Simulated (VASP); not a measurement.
A run of VASP 6.6.1:

Contents of INCAR:

```
ALGO     = Normal         # electronic algorithm
DIPOL    = 0.5 0.5 0.347
EDIFF    = 1E-6           # SCF threshold, eV
ENCUT    = 400            # plane-wave cutoff, eV
GGA      = PE             # functional
GGA_COMPAT= False        
IDIPOL   = 3            
ISIF     = 2              # what is computed and relaxed
ISMEAR   = 0              # smearing method
IVDW     = 12             # dispersion correction
LASPH    = True           # aspherical terms in the spheres
LCHARG   = False          # write CHGCAR
LDIPOL   = True         
LREAL    = False          # projectors in reciprocal space
LWAVE    = False          # write WAVECAR
NBANDS   = 26             # bands
NELM     = 120            # most SCF steps
NELMDL   = -8           
PREC     = Accurate       # precision mode
SIGMA    = 0.05           # smearing width, eV
```

The input KPOINTS:

```
k-points
0
Gamma
  6 6 1
```

The input POSCAR:

```
GaSb
1.0
    4.3491655765      0.0000000000      0.0000000000
   -2.1745827882      3.7664878745      0.0000000000
    0.0000000000      0.0000000000     18.9102903910
Ga Sb
2 2
Direct
    0.3333333334      0.6666666667      0.2932793159
    0.4444444445      1.8888888889      0.4611294142
    0.6666666667      0.3333333333      0.2379656741
    0.7777777778      1.5555555556      0.3971487727
```

Potentials or basis: VASP PAW PBE potentials, release 64 (Ga_d, Sb).

Command:

```sh
$ cat potpaw_PBE.64/Ga_d/POTCAR potpaw_PBE.64/Sb/POTCAR > POTCAR
$ mpirun -np 1 vasp_std > vasp.out
```

Hardware: 1 thread of Intel Xeon 8481C (shared host).

How long does it take, and how much memory?

Wall time 2.1 min on 1 thread of Intel Xeon 8481C (shared host), peak memory 0.32 GiB. Counts: scf iterations 24, k points 13.
